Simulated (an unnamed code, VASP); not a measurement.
**InP3 in VASP and in the unnamed code**

```xyz
8
Lattice="3.8161 2.2032 3.4335 -3.8161 2.2032 3.4335 0.0000 -4.4065 3.4335" Properties=species:S:1:pos:R:3 pbc="T T T"
In    0.0000    0.0000    2.7857
In    0.0000    0.0000    7.5148
P     2.1272   -1.2282    6.3411
P     0.0000    2.4563    6.3411
P    -2.1272   -1.2282    6.3411
P    -2.1272    1.2282    3.9594
P     2.1272    1.2282    3.9594
P     0.0000   -2.4563    3.9594
```

Alike in both runs: functional r2SCAN; k mesh 6 × 6 × 6; occupations fermi-dirac, width 0.1 eV; no spin polarisation.

The unnamed code relaxed the structure, and its values are those at the end. VASP's run is a single point on that final structure, the one shown.

```csv
,VASP,unnamed code
version,VASP 6.6.1,unnamed code
potentials or method,"VASP PAW PBE potentials, release 64 (In_d, P)",PAW plane waves
plane-wave cutoff (eV),520,500
valence electrons in the cell,56,56
```

```csv
,VASP,unnamed code,unnamed code less VASP
pressure (GPa),-3.5,-3.1,+0.35
rms of the force components (eV/Å),0.049,0.000,-0.0487
```

VASP's potentials were made for PBE, not for r2SCAN. With one functional, cell and mesh, what is left measures potentials, basis and numerics. The unnamed code's warnings: stress scf threshold loose.

Time and hardware:

- unnamed code: 60 s of wall time on 2 threads of an Intel Xeon Platinum 8375C (Ice Lake), started by `dft run input.yaml --threads 2 --pin off --max-ram 5632MiB --backend cpu --events-out ev --progress --plain --runs-dir out`.

Each run was timed once on a shared host, so it is rough. The unnamed code's time covers its whole relaxation, of 5 steps. The unnamed code was a development build. These times show the scale of the cost.
